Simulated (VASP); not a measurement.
A run of VASP 6.6.1 is set up as follows.

INCAR

```
PREC = Accurate
ENCUT = 520
EDIFF = 1E-6
ISMEAR = 1
SIGMA = 0.01
LREAL = False
LASPH = True
NELM = 150
ALGO = Normal
ISIF = 2
LWAVE = False
LCHARG = True
ISPIN = 2
MAGMOM = 7.214 7.214
LORBIT = 11
LMAXMIX = 6
GGA = CA
LELF = True
LVHAR = True
NBANDS = 29
```

The input KPOINTS:

```
Automatic mesh
0
Gamma
  10 10 6
```

File POSCAR:

```
Gd
1.0
    3.4841536640      0.0000000000      0.0000000000
   -1.7420768320      3.0173655837      0.0000000000
    0.0000000000      0.0000000000      5.5867162136
Gd
2
Direct
    0.3333333333      0.6666666667      0.2500000000
    0.6666666667      0.3333333333      0.7500000000
```

Potentials or basis: VASP PAW PBE potentials, release 64 (Gd).

Command:

```sh
$ cat potpaw_PBE.64/Gd/POTCAR > POTCAR
$ mpirun -np 1 vasp_std > vasp.out
```

**Question.** Estimate the net moment.

**Answer.** 14.72 μB per cell.

**Question.** What does it give for the pressure?

**Answer.** 0.1 GPa.

**Question.** Predict the site moments.

**Answer.** Gd +6.91 μB.

Stress tensor (GPa, compression positive):
```
-0.01  0.00  0.00
 0.00 -0.01  0.00
 0.00  0.00  0.21
```

Caveat: the PAW data sets were made with another functional, which shifts forces and pressure a little. The state reached can hang on the start; a lower one may exist.

The LDA single point behind this (2 atoms in its input) took 10 min (wall time) on one MPI rank of Intel Xeon 6975P-C (Granite Rapids). The host was shared with other jobs, which can slow a run.
